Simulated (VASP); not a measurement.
# HfO2 (Fm-3m) in VASP: a series of runs

HfO2 is run at these levels: PBE; tasks: single point.

Everything below comes from runs of VASP 6.6.1. Logs are shortened: lines on timing, memory, paths and dates and some standing lists are left out, and cuts for length are marked.

### 1 The cell of the first run

It takes space group Fm-3m (No. 225, cubic). The conventional cell has a = 5.098 Å, b = 5.098 Å, c = 5.098 Å, α = 90.00°, β = 90.00°, γ = 90.00°. Hf (site symmetry m-3m) has 8 O at 2.21 Å within 2.9 Å. O (site symmetry -43m) has 4 Hf at 2.21 Å and 6 O at 2.55 Å within 2.9 Å.

### 2 Single point, PBE

The input, INCAR:

```
SYSTEM = HfO2
  ALGO = Normal
  EDIFF = 1E-6
  ENCUT = 600
  GGA = PE
  GGA_COMPAT = .False.
  ISIF = 2
  ISMEAR = 0
  LASPH = .True.
  LCHARG = .False.
  LREAL = .False.
  LWAVE = .False.
  NBANDS = 18
  NELM = 120
  PREC = Accurate
  SIGMA = 0.02
```

The input, KPOINTS:

```
k-points
0
Gamma
  8 8 8
  0 0 0
```

The input, POSCAR:

```
HfO2
1.0
    0.0000000000      2.5488449750      2.5488449750
    2.5488449750      0.0000000000      2.5488449750
    2.5488449750      2.5488449750      0.0000000000
Hf O
1 2
Direct
    0.0000000000      0.0000000000      0.0000000000
    0.2500000000      0.2500000000      0.2500000000
    0.7500000000      0.7500000000      0.7500000000
```

Potentials or basis: VASP PAW PBE potentials, release 64 (Hf_pv, O).

Command:

```bash
> cat potpaw_PBE.64/Hf_pv/POTCAR potpaw_PBE.64/O/POTCAR > POTCAR
> mpirun -np 1 vasp_std > vasp.out
```

OUTCAR:

```text
SYSTEM = HfO2
   EDIFF = 1E-6
   ENCUT = 600
   GGA = PE
   ISIF = 2
   ISMEAR = 0
   LASPH = .True.
   LREAL = .False.
   NELM = 120
   PREC = Accurate

 ion  position               nearest neighbor table
   1  0.000  0.000  0.000-   3 2.21   3 2.21   3 2.21   2 2.21   3 2.21   2 2.21   2 2.21   2 2.21

   2  0.250  0.250  0.250-   1 2.21   1 2.21   1 2.21   1 2.21
   3  0.750  0.750  0.750-   1 2.21   1 2.21   1 2.21   1 2.21

  LATTYP: Found a face centered cubic cell.
 ALAT       =     5.0976899500

  Lattice vectors:

 A1 = (   0.0000000000,   2.5488449750,   2.5488449750)
 A2 = (   2.5488449750,   0.0000000000,   2.5488449750)
 A3 = (   2.5488449750,   2.5488449750,   0.0000000000)

Analysis of symmetry for initial positions (statically):
=====================================================================
 Subroutine PRICEL returns:
 Original cell was already a primitive cell.

 Routine SETGRP: Setting up the symmetry group for a
 face centered cubic supercell.

 Subroutine GETGRP returns: Found 48 space group operations
 (whereof 48 operations were pure point group operations)
 out of a pool of 48 trial point group operations.

The static configuration has the point symmetry O_h .

Analysis of symmetry for dynamics (positions and initial velocities):
=====================================================================
 Subroutine PRICEL returns:
 Original cell was already a primitive cell.

 Routine SETGRP: Setting up the symmetry group for a
 face centered cubic supercell.

 Subroutine GETGRP returns: Found 48 space group operations
 (whereof 48 operations were pure point group operations)
 out of a pool of 48 trial point group operations.

The dynamic configuration has the point symmetry O_h .

 Subroutine INISYM returns: Found 48 space group operations
 (whereof 48 operations are pure point group operations),
 and found     1 'primitive' translations

----------------------------------------------------------------------------------------

                                     Primitive cell

  volume of cell :      33.1177

  direct lattice vectors                    reciprocal lattice vectors
     0.000000000  2.548844975  2.548844975    -0.196167286  0.196167286  0.196167286
     2.548844975  0.000000000  2.548844975     0.196167286 -0.196167286  0.196167286
[... 86 lines left out ...]
   NELM   =    120;   NELMIN=  2; NELMDL= -5     # of ELM steps
   EDIFF  = 0.1E-05   stopping-criterion for ELM
   LREAL  =      F    real-space projection
   EDIFFG = 0.1E-04   stopping-criterion for IOM
   NSW    =      0    number of steps for IOM
   IBRION =     -1    ionic relax: 0-MD 1-quasi-New 2-CG
   NFREE  =      0    steps in history (QN), initial steepest desc. (CG)
   ISIF   =      2    stress and relaxation
   ISYM   =      2    0-nonsym 1-usesym 2-fastsym
   POTIM  = 0.5000    time-step for ionic-motion
   TEBEG  =    0.0;   TEEND  =   0.0 temperature during run
   PSTRESS=    0.0 pullay stress
   NELECT =      22.0000    total number of electrons
   NUPDOWN=      -1.0000    fix difference up-down
   EMIN   =  10.00;   EMAX   =-10.00  energy-range for DOS
   EFERMI =   0.00;   METHOD = LEGACY
   ISMEAR =     0;   SIGMA  =   0.02  broadening in eV -4-tet -1-fermi 0-gaus
   EFERMI_NEDOS =   21; number of points for ismear=-14 and -15
   IALGO  =     38    algorithm
   IMIX   =      4    mixing-type and parameters
     AMIX     =   0.40;   BMIX     =  1.00
     AMIX_MAG =   1.60;   BMIX_MAG =  1.00
  volume/ion in A,a.u.               =      11.04        74.50
  Fermi-wavevector in a.u.,A,eV,Ry     =   1.428441  2.699362 27.761921  2.040444
  Thomas-Fermi vector in A             =   2.548502
   LORBIT       =      0    0 simple, 1 ext, 2 COOP (PROOUT), +10 PAW based schemes
   GGA     = PE    functional components
   LHFCALC =     F    Hartree Fock is set to
   AEXX    =    0.0000 exact exchange contribution
   IVDW    =     0    specifies the selected vdW correction
   LEPSILON=     F    determine dielectric tensor
   LRPA    =     F    only Hartree local field effects (RPA)
 non-spin polarized calculation
 Gauss-broadening in eV      SIGMA  =   0.02
  energy-cutoff  :      600.00
  volume of cell :       33.12
 maximum number of plane-waves:      1124
 NGX is ok and might be reduce to    30
   NGX = 15   NGY = 15   NGZ = 15

 number of electron      21.9999994 magnetization

 Free energy of the ion-electron system (eV)
  ---------------------------------------------------
  ext. energy  EPLUGINS =         0.00000000
  ---------------------------------------------------
  free energy    TOTEN  =       -30.24863133 eV

  energy without entropy =      -30.24863133  energy(sigma->0) =      -30.24863133

 E-fermi :   4.2525     XC(G=0): -11.7511

 val. band max:        4.1380006715   @ k =   0.5000   0.5000   0.0000
 cond. band min:       7.8966094568   @ k =   0.5000   0.5000   0.0000
 fundamental gap:      3.7586087853
 Fermi energy:         4.2524988838

 k-point     1 :       0.0000    0.0000    0.0000
  band No.  band energies     occupation
      1     -25.6240      2.00000
      2     -25.6240      2.00000
      3     -25.6240      2.00000
      4     -14.4917      2.00000
      5     -11.5412      2.00000
      6      -1.1045      2.00000
[... 481 lines left out ...]
      5     -12.4243      2.00000
      6      -0.6080      2.00000
[... 10 lines left out ...]
     17      15.0249      0.00000
     18      16.9672      0.00000

 [... further k-points ...]

------------------------ aborting loop because EDIFF is reached ----------------------------------------

  FORCE on cell =-STRESS in cart. coord.  units (eV):
  Direction    XX          YY          ZZ          XY          YZ          ZX
  --------------------------------------------------------------------------------------
  -------------------------------------------------------------------------------------
  Total       -0.8017012     -0.8017012     -0.8017012     -0.0000000      0.0000000      0.0000000
  in kB      -38.7849173    -38.7849173    -38.7849173     -0.0000000      0.0000000      0.0000000
  external PRESSURE =     -38.7849173 kB  Pullay stress =       0.0000000 kB

 VOLUME and BASIS-vectors are now :
 -----------------------------------------------------------------------------
  energy-cutoff  :      600.00
  volume of cell :       33.12
      direct lattice vectors                 reciprocal lattice vectors
     0.000000000  2.548844975  2.548844975    -0.196167286  0.196167286  0.196167286
     2.548844975  0.000000000  2.548844975     0.196167286 -0.196167286  0.196167286
     2.548844975  2.548844975  0.000000000     0.196167286  0.196167286 -0.196167286

 POSITION                                       TOTAL-FORCE (eV/Angst)
 -----------------------------------------------------------------------------------
      0.00000      0.00000      0.00000         0.000000      0.000000     -0.000000
      1.27442      1.27442      1.27442        -0.000000     -0.000000     -0.000000
      3.82327      3.82327      3.82327         0.000000      0.000000      0.000000
 -----------------------------------------------------------------------------------
    total drift:                                0.000000     -0.000000      0.000000

  FREE ENERGIE OF THE ION-ELECTRON SYSTEM (eV)
  ---------------------------------------------------
  free  energy   TOTEN  =       -30.2486313335 eV

  energy  without entropy=      -30.2486313335  energy(sigma->0) =      -30.24863133
```

stdout:

```text
POSCAR found type information on POSCAR HfO
 POSCAR found :  2 types and       3 ions
 scaLAPACK will be used
 LDA part: xc-table for (Slater+PW92), standard interpolation
 POSCAR, INCAR and KPOINTS ok, starting setup
 FFT: planning ... GRIDC
 FFT: planning ... GRID_SOFT
 FFT: planning ... GRID
 WAVECAR not read
 entering main loop
```

Run time: 23 s. Hardware: 1 thread of Intel Xeon 8481C, shared host; peak memory 0.18 GiB.

What came out:

| Property | Result |
| --- | --- |
| Free energy | -30.2486 eV |
| Pressure | -3.9 GPa |
| Band gap on the k mesh | 3.76 eV |

Levels at points of the mesh, in eV from the valence-band top:
| k point | band 7 | band 8 | band 9 | band 10 | band 11 | band 12 | band 13 | band 14 | band 15 | band 16 |
| --- | --- | --- | --- | --- | --- | --- | --- | --- | --- | --- |
| (0.00, 0.00, 0.00) | -5.24 | -5.24 | -0.60 | -0.60 | -0.60 | 3.84 | 3.84 | 5.71 | 10.22 | 10.22 |
| (0.50, 0.00, 0.00) | -4.22 | -3.02 | -2.69 | -1.81 | -1.81 | 4.55 | 4.55 | 6.83 | 9.01 | 9.21 |
| (0.50, 0.50, 0.00) | -3.42 | -3.42 | -1.50 | -1.50 | 0.00 | 3.76 | 5.42 | 6.49 | 8.02 | 8.02 |

Caveat: the cell stands under tension; spin-orbit coupling is left out, which moves the levels of the heavy elements. A k mesh can miss the band edges.

### 3 Single point, PBE

The input, INCAR:

```
PREC     = Accurate       # precision mode
ENCUT    = 600            # plane-wave cutoff, eV
EDIFF    = 1E-6           # SCF threshold, eV
ISMEAR   = 0              # smearing method
SIGMA    = 0.02           # smearing width, eV
LREAL    = False          # projectors in reciprocal space
LASPH    = True           # aspherical terms in the spheres
NELM     = 120            # most SCF steps
ALGO     = Normal         # electronic algorithm
ISIF     = 2              # what is computed and relaxed
LWAVE    = False          # write WAVECAR
LCHARG   = False          # write CHGCAR
GGA      = PE             # functional
NBANDS   = 18             # bands
GGA_COMPAT= False
```

The input, KPOINTS:

```
regular mesh
0
Gamma
  8 8 8
```

POSCAR is that of step 2.

Potentials or basis: VASP PAW PBE potentials, release 64 (Hf_pv, O).

Command:

```bash
> cat potpaw_PBE.64/Hf_pv/POTCAR potpaw_PBE.64/O/POTCAR > POTCAR
> mpirun -np 1 vasp_std > vasp.out
```

OUTCAR:

```text
PREC = Accurate
   ENCUT = 600
   EDIFF = 1E-6
   ISMEAR = 0
   LREAL = False
   LASPH = True
   NELM = 120
   ISIF = 2
   GGA = PE

 ion  position               nearest neighbor table
   1  0.000  0.000  0.000-   3 2.21   3 2.21   3 2.21   2 2.21   3 2.21   2 2.21   2 2.21   2 2.21

   2  0.250  0.250  0.250-   1 2.21   1 2.21   1 2.21   1 2.21
   3  0.750  0.750  0.750-   1 2.21   1 2.21   1 2.21   1 2.21

  LATTYP: Found a face centered cubic cell.
 ALAT       =     5.0976899500

  Lattice vectors:

 A1 = (   0.0000000000,   2.5488449750,   2.5488449750)
 A2 = (   2.5488449750,   0.0000000000,   2.5488449750)
 A3 = (   2.5488449750,   2.5488449750,   0.0000000000)

Analysis of symmetry for initial positions (statically):
=====================================================================
 Subroutine PRICEL returns:
 Original cell was already a primitive cell.

 Routine SETGRP: Setting up the symmetry group for a
 face centered cubic supercell.

 Subroutine GETGRP returns: Found 48 space group operations
 (whereof 48 operations were pure point group operations)
 out of a pool of 48 trial point group operations.
[... 165 lines left out ...]

 E-fermi :   4.2525     XC(G=0): -11.7511

 val. band max:        4.1380006715   @ k =   0.5000   0.5000   0.0000
 cond. band min:       7.8966094568   @ k =   0.5000   0.5000   0.0000
 fundamental gap:      3.7586087853
 Fermi energy:         4.2524988838

 k-point     1 :       0.0000    0.0000    0.0000
  band No.  band energies     occupation
      1     -25.6240      2.00000
      2     -25.6240      2.00000
      3     -25.6240      2.00000
      4     -14.4917      2.00000
      5     -11.5412      2.00000
      6      -1.1045      2.00000
[... 481 lines left out ...]
      5     -12.4243      2.00000
      6      -0.6080      2.00000
[... 10 lines left out ...]
     17      15.0249      0.00000
     18      16.9672      0.00000

 [... further k-points ...]

------------------------ aborting loop because EDIFF is reached ----------------------------------------

  FORCE on cell =-STRESS in cart. coord.  units (eV):
  Direction    XX          YY          ZZ          XY          YZ          ZX
  --------------------------------------------------------------------------------------
  -------------------------------------------------------------------------------------
  Total       -0.8017012     -0.8017012     -0.8017012     -0.0000000      0.0000000      0.0000000
  in kB      -38.7849173    -38.7849173    -38.7849173     -0.0000000      0.0000000      0.0000000
  external PRESSURE =     -38.7849173 kB  Pullay stress =       0.0000000 kB

 VOLUME and BASIS-vectors are now :
 -----------------------------------------------------------------------------
  energy-cutoff  :      600.00
  volume of cell :       33.12
      direct lattice vectors                 reciprocal lattice vectors
     0.000000000  2.548844975  2.548844975    -0.196167286  0.196167286  0.196167286
     2.548844975  0.000000000  2.548844975     0.196167286 -0.196167286  0.196167286
     2.548844975  2.548844975  0.000000000     0.196167286  0.196167286 -0.196167286

 POSITION                                       TOTAL-FORCE (eV/Angst)
 -----------------------------------------------------------------------------------
      0.00000      0.00000      0.00000         0.000000      0.000000     -0.000000
      1.27442      1.27442      1.27442        -0.000000     -0.000000     -0.000000
      3.82327      3.82327      3.82327         0.000000      0.000000      0.000000
 -----------------------------------------------------------------------------------
    total drift:                                0.000000     -0.000000      0.000000

  FREE ENERGIE OF THE ION-ELECTRON SYSTEM (eV)
  ---------------------------------------------------
  free  energy   TOTEN  =       -30.2486313335 eV

  energy  without entropy=      -30.2486313335  energy(sigma->0) =      -30.24863133
```

OSZICAR:

```text
N       E                     dE             d eps       ncg     rms          rms(c)
DAV:   1     0.101482289394E+03    0.10148E+03   -0.13759E+04  1044   0.135E+03
DAV:   2    -0.315013551195E+02   -0.13298E+03   -0.12745E+03  1314   0.305E+02
DAV:   3    -0.360264372918E+02   -0.45251E+01   -0.45105E+01  1224   0.490E+01
DAV:   4    -0.360539269704E+02   -0.27490E-01   -0.27482E-01  1298   0.423E+00
DAV:   5    -0.360540836252E+02   -0.15665E-03   -0.15665E-03  1196   0.306E-01    0.463E+01
DAV:   6    -0.303912569542E+02    0.56628E+01   -0.20482E+01  1064   0.322E+01    0.405E+01
DAV:   7    -0.302894287322E+02    0.10183E+00   -0.68836E-01  1188   0.682E+00    0.287E+01
DAV:   8    -0.302736811223E+02    0.15748E-01   -0.32732E-01  1128   0.521E+00    0.100E+01
DAV:   9    -0.302483177604E+02    0.25363E-01   -0.74683E-02  1094   0.233E+00    0.271E+00
DAV:  10    -0.302485806553E+02   -0.26289E-03   -0.34775E-03  1172   0.450E-01    0.161E-01
DAV:  11    -0.302486165126E+02   -0.35857E-04   -0.18700E-04  1176   0.117E-01    0.221E-01
DAV:  12    -0.302486303678E+02   -0.13855E-04   -0.40189E-05  1142   0.425E-02    0.142E-02
DAV:  13    -0.302486313335E+02   -0.96568E-06   -0.14118E-06  1122   0.895E-03
   1 F= -.30248631E+02 E0= -.30248631E+02  d E =-.385903E-18
```

stdout:

```text
POSCAR found type information on POSCAR HfO
 POSCAR found :  2 types and       3 ions
 scaLAPACK will be used
 LDA part: xc-table for (Slater+PW92), standard interpolation
 POSCAR, INCAR and KPOINTS ok, starting setup
 FFT: planning ... GRIDC
 FFT: planning ... GRID_SOFT
 FFT: planning ... GRID
 WAVECAR not read
 entering main loop
```

Wall time 22 s (1 thread of Intel Xeon (Emerald Rapids), shared host); peak memory 0.18 GiB.

Results:

- Free energy: -30.2486 eV
- Pressure: -3.9 GPa
- Band gap on the k mesh: 3.76 eV

Caveat: the cell stands under tension; spin-orbit coupling is left out, which moves the levels of the heavy elements. A k mesh can miss the band edges.
